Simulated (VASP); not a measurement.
# Ba (P4/mmm) in VASP: a series of runs, part 2 of 2

VASP 6.6.1.

## Step 3: Single point, PBEsol+D3(BJ)

This run uses another cell than the first one, of 56.23 Å³/atom.

Contents of INCAR:

```
PREC = Accurate ; ENCUT = 500
EDIFF = 1E-6 ; ISMEAR = 0
SIGMA = 0.1 ; LREAL = False
LASPH = True ; NELM = 120
ALGO = Normal ; ISIF = 2
LWAVE = False ; LCHARG = True
GGA = PS ; IVDW = 12
LELF = True ; LVHAR = True
NBANDS = 11 ; GGA_COMPAT = False
```

Contents of KPOINTS:

```
regular mesh
0
Gamma
  6 6 7
```

Contents of POSCAR:

```
Ba
1.0
    3.9659883269      0.0000000000      0.0000000000
    0.0000000000      3.9659883269      0.0000000000
    0.0000000000      0.0000000000      3.5752002482
Ba
1
Direct
    0.5000000000      0.5000000000      0.5000000000
```

Potentials or basis: VASP PAW PBE potentials, release 64 (Ba_sv).

The run is started by

```sh
$ cat potpaw_PBE.64/Ba_sv/POTCAR > POTCAR
$ mpirun -np 1 vasp_std > vasp.out
```

Wall time 9.7 s (1 thread of Intel Xeon 8481C, shared host); peak memory 0.18 GiB.

It converged, with:

* Free energy: -2.0839 eV
* Pressure: -0.7 GPa
* Band gap on the k mesh: zero (bands 5 and 6 overlap by 0.45 eV)
* Dispersion energy per atom: -0.283 eV

Stress tensor (GPa, compression positive):
```
-2.16  0.00  0.00
 0.00 -2.16  0.00
 0.00  0.00  2.12
```

Levels at points of the mesh, in eV from the Fermi level:
```tsv
k point	band 1	band 2	band 3	band 4	band 5	band 6	band 7	band 8	band 9	band 10
(0.00, 0.00, 0.00)	-29.07	-13.88	-13.88	-13.50	-2.62	-0.14	-0.09	4.82	5.68	5.68
(0.50, 0.00, 0.00)	-29.01	-14.59	-13.81	-13.44	-0.81	0.35	0.85	2.54	3.72	5.90
(0.50, 0.50, 0.00)	-28.95	-14.49	-14.49	-13.38	-1.08	0.33	3.44	3.44	4.13	4.13
```

Caveat: the PAW data sets were made with another functional, which shifts forces and pressure a little; spin-orbit coupling is left out, which moves the levels of the heavy elements.

## Step 4: Single point, PBEsol+D3(BJ)

This run uses another cell than the first one, of 51.91 Å³/atom.

Contents of INCAR:

```
SYSTEM = Ba
  ALGO = Normal
  EDIFF = 1E-6
  ENCUT = 500
  GGA = PS
  GGA_COMPAT = .FALSE.
  ISIF = 2
  ISMEAR = 0
  IVDW = 12
  LASPH = .TRUE.
  LCHARG = .TRUE.
  LELF = .TRUE.
  LREAL = .FALSE.
  LVHAR = .TRUE.
  LWAVE = .FALSE.
  NBANDS = 11
  NELM = 120
  PREC = Accurate
  SIGMA = 0.1
```

Contents of KPOINTS:

```
k-points
0
G
  6 6 7
  0 0 0
```

Contents of POSCAR:

```
Ba
1.0
    3.8615713427      0.0000000000      0.0000000000
    0.0000000000      3.8615713427      0.0000000000
    0.0000000000      0.0000000000      3.4810719762
Ba
1
Direct
    0.5000000000      0.5000000000      0.5000000000
```

The run is started by

```sh
$ cat potpaw_PBE.64/Ba_sv/POTCAR > POTCAR
$ mpirun -np 1 vasp_std > vasp.out
```

Run time: 12 s. Hardware: 1 thread of Intel Xeon 8481C, shared host; peak memory 0.17 GiB.

The run converged. Its results:

```
Free energy                : -2.0947 eV
Pressure                   : 0.0 GPa
Band gap on the k mesh     : zero (bands 5 and 6 overlap by 0.58 eV)
Dispersion energy per atom : -0.307 eV
```

Stress tensor (GPa, compression positive):
```
-1.62  0.00  0.00
 0.00 -1.62  0.00
 0.00  0.00  3.20
```

Levels at points of the mesh, in eV from the Fermi level:
```csv
k point,band 1,band 2,band 3,band 4,band 5,band 6,band 7,band 8,band 9,band 10
"(0.00, 0.00, 0.00)",-28.98,-13.71,-13.71,-13.24,-2.58,-0.16,-0.14,5.22,6.18,6.18
"(0.50, 0.00, 0.00)",-28.90,-14.60,-13.62,-13.17,-0.69,0.36,1.09,2.70,3.99,6.43
"(0.50, 0.50, 0.00)",-28.83,-14.46,-14.46,-13.10,-1.22,0.47,3.89,3.89,4.44,4.44
```

Caveat: the PAW data sets were made with another functional, which shifts forces and pressure a little; spin-orbit coupling is left out, which moves the levels of the heavy elements.

## Step 5: Single point, PBEsol+D3(BJ)

This run uses another cell than the first one, of 62.00 Å³/atom.

Contents of INCAR:

```
SYSTEM = Ba
PREC = Accurate ; ENCUT = 500
EDIFF = 1E-6 ; ISMEAR = 0
SIGMA = 0.1 ; LREAL = .FALSE.
LASPH = .TRUE. ; NELM = 120
ALGO = Normal ; ISIF = 2
LWAVE = .FALSE. ; LCHARG = .FALSE.
GGA = PS ; IVDW = 12
NBANDS = 11 ; GGA_COMPAT = .FALSE.
```

Contents of KPOINTS:

```
Automatic mesh
0
G
  6 6 7
  0 0 0
```

Contents of POSCAR:

```
Ba
1.0
    4.0971894691      0.0000000000      0.0000000000
    0.0000000000      4.0971894691      0.0000000000
    0.0000000000      0.0000000000      3.6934735051
Ba
1
Direct
    0.5000000000      0.5000000000      0.5000000000
```

The run is started by

```sh
$ cat potpaw_PBE.64/Ba_sv/POTCAR > POTCAR
$ mpirun -np 1 vasp_std > vasp.out
```

Run time: 10 s. Hardware: 1 thread of Intel Xeon 8481C, shared host; peak memory 0.18 GiB.

It converged, with:

* Free energy: -2.0477 eV
* Pressure: -1.2 GPa
* Band gap on the k mesh: zero (bands 5 and 6 overlap by 0.19 eV)
* Dispersion energy per atom: -0.256 eV

Stress tensor (GPa, compression positive):
```
-2.41  0.00  0.00
 0.00 -2.41  0.00
 0.00  0.00  1.18
```

Levels at points of the mesh, in eV from the Fermi level:
| k point | band 3 | band 4 | band 5 | band 6 | band 7 | band 8 |
| --- | --- | --- | --- | --- | --- | --- |
| (0.00, 0.00, 0.00) | -14.02 | -13.71 | -2.57 | -0.04 | 0.02 | 4.43 |
| (0.50, 0.00, 0.00) | -13.97 | -13.67 | -0.88 | 0.41 | 0.67 | 2.41 |
| (0.50, 0.50, 0.00) | -14.48 | -13.63 | -0.86 | 0.25 | 3.02 | 3.02 |

Caveat: the PAW data sets were made with another functional, which shifts forces and pressure a little; spin-orbit coupling is left out, which moves the levels of the heavy elements.

## Step 6: Single point, PBEsol+D3(BJ)

This run uses another cell than the first one, of 63.44 Å³/atom.

Contents of INCAR:

```
PREC     = Accurate       # precision mode
ENCUT    = 500            # plane-wave cutoff, eV
EDIFF    = 1E-6           # SCF threshold, eV
ISMEAR   = 0              # smearing method
SIGMA    = 0.1            # smearing width, eV
LREAL    = F              # projectors in reciprocal space
LASPH    = T              # aspherical terms in the spheres
NELM     = 120            # most SCF steps
ALGO     = Normal         # electronic algorithm
ISIF     = 2              # what is computed and relaxed
LWAVE    = F              # write WAVECAR
LCHARG   = F              # write CHGCAR
GGA      = PS             # functional
IVDW     = 12             # dispersion correction
NBANDS   = 11             # bands
GGA_COMPAT= F
```

Contents of KPOINTS:

```
Automatic mesh
0
Gamma
  6 6 7
```

Contents of POSCAR:

```
Ba
1.0
    4.1287075498      0.0000000000      0.0000000000
    0.0000000000      4.1287075498      0.0000000000
    0.0000000000      0.0000000000      3.7218859563
Ba
1
Direct
    0.5000000000      0.5000000000      0.5000000000
```

Potentials or basis: VASP PAW PBE potentials, release 64 (Ba_sv).

The run is started by

```sh
$ cat potpaw_PBE.64/Ba_sv/POTCAR > POTCAR
$ mpirun -np 1 vasp_std > vasp.out
```

OUTCAR:

```text
PREC = Accurate
   ENCUT = 500
   EDIFF = 1E-6
   ISMEAR = 0
   LREAL = F
   LASPH = T
   NELM = 120
   ISIF = 2
   GGA = PS
   IVDW = 12
 IVDW          = 12

 ion  position               nearest neighbor table
   1  0.500  0.500  0.500-

  LATTYP: Found a simple tetragonal cell.
 ALAT       =     4.1287075498
 C/A-ratio  =     0.9014651465

  Lattice vectors:

 A1 = (   4.1287075498,   0.0000000000,   0.0000000000)
 A2 = (   0.0000000000,   4.1287075498,   0.0000000000)
 A3 = (   0.0000000000,   0.0000000000,   3.7218859563)

[... 515 lines left out ...]
 [... further k-points ...]

------------------------ aborting loop because EDIFF is reached ----------------------------------------

 Edisp (eV)   -0.25057

 E8    (eV) :    -0.1977

  FORCE on cell =-STRESS in cart. coord.  units (eV):
  Direction    XX          YY          ZZ          XY          YZ          ZX
  --------------------------------------------------------------------------------------
  -------------------------------------------------------------------------------------
  Total      -0.96076    -0.96076     0.39280     0.00000     0.00000     0.00000
  in kB     -24.26246   -24.26246     9.91940     0.00000     0.00000     0.00000
  external pressure =      -12.87 kB  Pullay stress =        0.00 kB

 VOLUME and BASIS-vectors are now :
 -----------------------------------------------------------------------------
  energy-cutoff  :      500.00
  volume of cell :       63.44
      direct lattice vectors                 reciprocal lattice vectors
     4.128707550  0.000000000  0.000000000     0.242206547  0.000000000  0.000000000
     0.000000000  4.128707550  0.000000000     0.000000000  0.242206547  0.000000000
     0.000000000  0.000000000  3.721885956     0.000000000  0.000000000  0.268680989

 POSITION                                       TOTAL-FORCE (eV/Angst)
 -----------------------------------------------------------------------------------
      2.06435      2.06435      1.86094         0.000000      0.000000      0.000000
 -----------------------------------------------------------------------------------
    total drift:                                0.000000      0.000000     -0.000000

  FREE ENERGIE OF THE ION-ELECTRON SYSTEM (eV)
  ---------------------------------------------------
  free  energy   TOTEN  =        -2.0364231911 eV

  energy  without entropy=       -2.0312784849  energy(sigma->0) =       -2.03385084
```

Wall time 14 s (1 thread of Intel Xeon 8481C, shared host); peak memory 0.18 GiB.

Results:

```yaml
Free_energy: -2.0364 eV
Pressure: -1.3 GPa
Band_gap_on_the_k_mesh: zero (bands 5 and 6 overlap by 0.13 eV)
Dispersion_energy_per_atom: -0.251 eV
```

Levels at points of the mesh, in eV from the Fermi level:
```
           k point  band 3  band 4  band 5  band 6  band 7  band 8
(0.00, 0.00, 0.00)  -14.04  -13.75   -2.55   -0.01    0.06    4.35
(0.50, 0.00, 0.00)  -14.00  -13.71   -0.88    0.43    0.64    2.39
(0.50, 0.50, 0.00)  -14.48  -13.68   -0.81    0.25    2.94    2.94
```

Caveat: the PAW data sets were made with another functional, which shifts forces and pressure a little; spin-orbit coupling is left out, which moves the levels of the heavy elements.

## Step 7: Summary

| cell | gap on the mesh (eV) | pressure (GPa) |
| --- | --- | --- |
| a = 3.897, b = 3.897, c = 3.513 Å, 1 atom | none | -0.3 |
| a = 3.966, b = 3.966, c = 3.575 Å, 1 atom | none | -0.7 |
| a = 3.862, b = 3.862, c = 3.481 Å, 1 atom | none | 0.0 |
| a = 4.097, b = 4.097, c = 3.693 Å, 1 atom | none | -1.2 |
| a = 4.129, b = 4.129, c = 3.722 Å, 1 atom | none | -1.3 |

Alike in all rows: task single point; level PBEsol+D3(BJ); potentials or basis VASP PAW PBE potentials, release 64 (Ba_sv); no spin polarisation; k mesh 6 × 6 × 7; cutoff (eV) 500; smearing gaussian 0.1 eV.

Caveats: the PAW data sets were made with another functional, which shifts forces and pressure a little; spin-orbit coupling is left out, which moves the levels of the heavy elements.

Absolute energies hang on the potentials; compare differences alone.
